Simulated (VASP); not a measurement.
# C (P6_3/mmc) in VASP: relaxation of cell and atoms with r2SCAN

Aim: the relaxation of cell and atoms of C with r2SCAN.

Program: VASP 6.6.1. These are calculated values, not measurements. Logs are shortened: lines on timing, memory, paths and dates and some standing lists are left out, and cuts for length are marked.

### 1 The cell of the first run

It takes space group P6_3/mmc (No. 194, hexagonal). The conventional cell has a = 2.465 Å, b = 2.465 Å, c = 6.744 Å, α = 90.00°, β = 90.00°, γ = 120.00°. Within 1.9 Å of C (site symmetry -6m2) lie 3 C at 1.42 Å. C (site symmetry -6m2) has 3 C at 1.42 Å within 1.9 Å.

### 2 Relaxation of cell and atoms, r2SCAN

The input, POSCAR:

```
C
1.0
    2.4649740423      0.0000000000      0.0000000000
   -1.2324870212      2.1347301403      0.0000000000
    0.0000000000      0.0000000000      6.7441727653
C
4
Direct
    0.0000000000      0.0000000000      0.2500000000
    0.0000000000      0.0000000000      0.7500000000
    0.3333333333      0.6666666667      0.2500000000
    0.6666666667      0.3333333333      0.7500000000
```

The input, INCAR.step1:

```
SYSTEM = C
PREC     = Accurate       ! precision mode
ENCUT    = 600            ! plane-wave cutoff, eV
ISMEAR   = 0              ! smearing method
SIGMA    = 0.1            ! smearing width, eV
LREAL    = .False.        ! projectors in reciprocal space
LASPH    = .True.         ! aspherical terms in the spheres
NELM     = 100            ! most SCF steps
GGA      = PE             ! functional
ALGO     = Normal         ! electronic algorithm
EDIFF    = 1E-4           ! SCF threshold, eV
LWAVE    = .True.         ! write WAVECAR
LCHARG   = .False.        ! write CHGCAR
```

The input, INCAR.step2:

```
SYSTEM = C
PREC     = Accurate       ! precision mode
ENCUT    = 600            ! plane-wave cutoff, eV
EDIFF    = 1E-6           ! SCF threshold, eV
ISMEAR   = 0              ! smearing method
SIGMA    = 0.1            ! smearing width, eV
LREAL    = .False.        ! projectors in reciprocal space
LASPH    = .True.         ! aspherical terms in the spheres
NELM     = 100            ! most SCF steps
ALGO     = Normal         ! electronic algorithm
ISIF     = 3              ! what is computed and relaxed
LWAVE    = .False.        ! write WAVECAR
LCHARG   = .False.        ! write CHGCAR
METAGGA  = R2SCAN         ! meta-GGA
LMIXTAU  = .True.       
IBRION   = 2              ! ionic algorithm
NSW      = 70             ! ionic steps
EDIFFG   = -0.005         ! ionic threshold
ISTART   = 1
```

The input, KPOINTS:

```
Automatic mesh
0
Gamma
  21 21 6
  0 0 0
```

Potentials or basis: VASP PAW PBE potentials, release 64 (C).

Command:

```
$ cat potpaw_PBE.64/C/POTCAR > POTCAR
$ cp INCAR.step1 INCAR
$ mpirun -np 1 vasp_std > vasp.out
$ cp INCAR.step2 INCAR
$ mpirun -np 1 vasp_std > vasp.out
```

OUTCAR:

```text
SYSTEM = C
   PREC = Accurate
   ENCUT = 600
   EDIFF = 1E-6
   ISMEAR = 0
   LREAL = .False.
   LASPH = .True.
   NELM = 100
   ISIF = 3
   METAGGA = R2SCAN
   IBRION = 2
   NSW = 70
   EDIFFG = -0.005
   ISTART = 1

 ion  position               nearest neighbor table
   1  0.000  0.000  0.250-   3 1.42   3 1.42   3 1.42
   2  0.000  0.000  0.750-   4 1.42   4 1.42   4 1.42
   3  0.333  0.667  0.250-   1 1.42   1 1.42   1 1.42
   4  0.667  0.333  0.750-   2 1.42   2 1.42   2 1.42

  LATTYP: Found a hexagonal cell.
 ALAT       =     2.4649740423
 C/A-ratio  =     2.7360015357

  Lattice vectors:

 A1 = (   2.4649740423,   0.0000000000,   0.0000000000)
 A2 = (  -1.2324870212,   2.1347301403,   0.0000000000)
 A3 = (   0.0000000000,   0.0000000000,   6.7441727653)

Analysis of symmetry for initial positions (statically):
=====================================================================
 Subroutine PRICEL returns:
 Original cell was already a primitive cell.

 Routine SETGRP: Setting up the symmetry group for a
 hexagonal supercell.

 Subroutine GETGRP returns: Found 24 space group operations
 (whereof 12 operations were pure point group operations)
 out of a pool of 24 trial point group operations.

The static configuration has the point symmetry D_3d.
 The point group associated with its full space group is D_6h.

Analysis of symmetry for dynamics (positions and initial velocities):
=====================================================================
 Subroutine PRICEL returns:
 Original cell was already a primitive cell.

 Routine SETGRP: Setting up the symmetry group for a
 hexagonal supercell.

 Subroutine GETGRP returns: Found 24 space group operations
 (whereof 12 operations were pure point group operations)
 out of a pool of 24 trial point group operations.

The dynamic configuration has the point symmetry D_3d.
 The point group associated with its full space group is D_6h.

 Subroutine INISYM returns: Found 24 space group operations
 (whereof 12 operations are pure point group operations),
 and found     1 'primitive' translations

----------------------------------------------------------------------------------------

                                     Primitive cell

  volume of cell :      35.4882

  direct lattice vectors                    reciprocal lattice vectors
[... 125 lines left out ...]
  energy-cutoff  :      600.00
  volume of cell :       35.49
 maximum number of plane-waves:      1215
 NGX is ok and might be reduce to    20

--------------------------------------- Ionic step        1  -------------------------------------------

 number of electron      16.0000001 magnetization

 Free energy of the ion-electron system (eV)
  ---------------------------------------------------
  ext. energy  EPLUGINS =         0.00000000
  ---------------------------------------------------
  free energy    TOTEN  =       -39.75667569 eV

  energy without entropy =      -39.75608619  energy(sigma->0) =      -39.75638094

------------------------ aborting loop because EDIFF is reached ----------------------------------------

  FORCE on cell =-STRESS in cart. coord.  units (eV):
  Direction    XX          YY          ZZ          XY          YZ          ZX
  --------------------------------------------------------------------------------------
  -------------------------------------------------------------------------------------
  Total       -0.9577078     -0.9577078      0.2059251      0.0000000      0.0000000      0.0000000
  in kB      -43.2374021    -43.2374021      9.2968514      0.0000000      0.0000000      0.0000000
  external PRESSURE =     -25.7259843 kB  Pullay stress =       0.0000000 kB
[... 95 lines left out ...]
  FREE ENERGIE OF THE ION-ELECTRON SYSTEM (eV)
  ---------------------------------------------------
  free  energy   TOTEN  =       -39.7601421083 eV

  energy  without entropy=      -39.7595523433  energy(sigma->0) =      -39.75984723

[... ionic steps 4 to 9 ...]

--------------------------------------- Ionic step       10  -------------------------------------------

 number of electron      16.0000000 magnetization

------------------------ aborting loop because EDIFF is reached ----------------------------------------
[... 71 lines left out ...]
--------------------------------------- Ionic step       12  -------------------------------------------

 number of electron      16.0000000 magnetization

 Free energy of the ion-electron system (eV)
  ---------------------------------------------------
  ext. energy  EPLUGINS =         0.00000000
  ---------------------------------------------------
  free energy    TOTEN  =       -39.76280241 eV

  energy without entropy =      -39.76220896  energy(sigma->0) =      -39.76250569

 E-fermi :   4.3687     XC(G=0): -10.8875

 val. band max:        4.3620774343   @ k =   0.3333   0.3333   0.1667
 cond. band min:       4.3735463217   @ k =   0.3333   0.3333   0.3333
 fundamental gap:      0.0114688874
 Fermi energy:         4.3687354441

 k-point     1 :       0.0000    0.0000    0.0000
  band No.  band energies     occupation
      1     -16.5647      2.00000
      2     -16.3409      2.00000
      3      -4.5234      2.00000
      4      -2.8448      2.00000
      5       1.1630      2.00000
      6       1.1630      2.00000
      7       1.1762      2.00000
      8       1.1762      2.00000
      9       8.5065      0.00000
     10      13.0864      0.00000
     11      13.0864      0.00000
     12      13.1261      0.00000
[... 331 lines left out ...]
 k-point    24 :       0.1905    0.0952    0.0000
  band No.  band energies     occupation
      1     -14.9733      2.00000
      2     -14.7694      2.00000
      3      -3.3112      2.00000
      4      -3.2520      2.00000
      5      -2.6127      2.00000
      6      -1.4994      2.00000
      7      -1.4625      2.00000
      8      -1.0427      2.00000
      9      10.4403      0.00000
     10      12.0369      0.00000
     11      12.4905      0.00000
     12      13.7120      0.00000

 [... further k-points ...]

------------------------ aborting loop because EDIFF is reached ----------------------------------------

  FORCE on cell =-STRESS in cart. coord.  units (eV):
  Direction    XX          YY          ZZ          XY          YZ          ZX
  --------------------------------------------------------------------------------------
  -------------------------------------------------------------------------------------
  Total        0.0015224      0.0015224     -0.0021853     -0.0000000      0.0000000      0.0000000
  in kB        0.0671181      0.0671181     -0.0963428     -0.0000000      0.0000000      0.0000000
  external PRESSURE =       0.0126311 kB  Pullay stress =       0.0000000 kB
[... 19 lines left out ...]
  FREE ENERGIE OF THE ION-ELECTRON SYSTEM (eV)
  ---------------------------------------------------
  free  energy   TOTEN  =       -39.7628024145 eV

  energy  without entropy=      -39.7622089607  energy(sigma->0) =      -39.76250569

 reached required accuracy - stopping structural energy minimisation
```

OUTCAR.step1:

```text
SYSTEM = C
   PREC = Accurate
   ENCUT = 600
   ISMEAR = 0
   LREAL = .False.
   LASPH = .True.
[... 592 lines left out ...]
      0.00000      0.00000      5.05813         0.000000     -0.000000      0.000000
     -0.00000      1.42315      1.68604         0.000000     -0.000000      0.000000
      1.23249      0.71158      5.05813        -0.000000      0.000000     -0.000000
 -----------------------------------------------------------------------------------
    total drift:                               -0.000000      0.000000      0.000000

  FREE ENERGIE OF THE ION-ELECTRON SYSTEM (eV)
  ---------------------------------------------------
  free  energy   TOTEN  =       -36.8578544677 eV

  energy  without entropy=      -36.8572637685  energy(sigma->0) =      -36.85755912
```

OSZICAR.step1:

```text
N       E                     dE             d eps       ncg     rms          rms(c)
DAV:   1     0.577235537322E+02    0.57724E+02   -0.90568E+03  4608   0.138E+03
DAV:   2    -0.348543301844E+02   -0.92578E+02   -0.85409E+02  6664   0.243E+02
DAV:   3    -0.391689489057E+02   -0.43146E+01   -0.42722E+01  5864   0.524E+01
DAV:   4    -0.392219438617E+02   -0.52995E-01   -0.52925E-01  5704   0.682E+00
DAV:   5    -0.392230441119E+02   -0.11003E-02   -0.10996E-02  5788   0.958E-01    0.890E+00
DAV:   6    -0.374229934665E+02    0.18001E+01   -0.17761E+00  5344   0.928E+00    0.520E+00
DAV:   7    -0.368503062765E+02    0.57269E+00   -0.19684E+00  5488   0.988E+00    0.139E+00
DAV:   8    -0.368577094213E+02   -0.74031E-02   -0.59768E-02  5300   0.168E+00    0.100E-01
DAV:   9    -0.368576567853E+02    0.52636E-04   -0.11782E-03  5860   0.287E-01    0.564E-02
DAV:  10    -0.368578554693E+02   -0.19868E-03   -0.25273E-04  5608   0.139E-01    0.280E-02
DAV:  11    -0.368578544677E+02    0.10016E-05   -0.24569E-06  3728   0.150E-02
   1 F= -.36857854E+02 E0= -.36857559E+02  d E =-.590699E-03
```

Run time: 19 min. Hardware: 1 thread of Intel Xeon 6975P-C (Granite Rapids), shared host; peak memory 0.21 GiB.

Results:

* Free energy: -39.7628 eV
* Relaxed volume: 9.09 Å³/atom
* Relaxed cell: a = 2.457 Å, b = 2.457 Å, c = 6.952 Å, α = 90.00°, β = 90.00°, γ = 120.00°
* Space group after relaxing (to 0.1 Å): P6_3/mmc (No. 194)
* Energy gained by relaxing: 1.5 meV/atom
* Ionic steps: 12
* Pressure after relaxing: 0.0 GPa
* Band gap on the k mesh: zero (bands 8 and 9 overlap by 0.02 eV)

Step by step:
| step | energy change (eV) | largest force (eV/Å) | pressure (GPa) | volume (Å³) |
| --- | --- | --- | --- | --- |
| 1 | 0.0000 | 0.0000 | -2.57 | 35.49 |
| 2 | 0.0152 | 0.0000 | 7.46 | 34.76 |
| 3 | -0.0035 | 0.0000 | 0.34 | 35.27 |
| 4 | -0.0035 | 0.0000 | 0.41 | 35.26 |
| 5 | -0.0039 | 0.0000 | 0.38 | 35.34 |
| 6 | -0.0048 | 0.0000 | 0.34 | 35.57 |
| 7 | -0.0059 | 0.0000 | 0.24 | 36.02 |
| 8 | -0.0054 | 0.0000 | 0.09 | 36.94 |
| 9 | -0.0061 | 0.0000 | 0.17 | 36.38 |
| 10 | -0.0061 | 0.0000 | 0.17 | 36.32 |
| 11 | -0.0049 | 0.0000 | -1.69 | 36.51 |
| 12 | -0.0061 | 0.0000 | 0.00 | 36.34 |

Final structure:
```
C
1.0
     2.45680    0.00000    0.00000
    -1.22840    2.12765    0.00000
     0.00000    0.00000    6.95247
C
4
Direct
  0.00000 0.00000 0.25000
  0.00000 0.00000 0.75000
  0.33333 0.66667 0.25000
  0.66667 0.33333 0.75000
```

Caveat: the PAW data sets were made with another functional, which shifts forces and pressure a little.
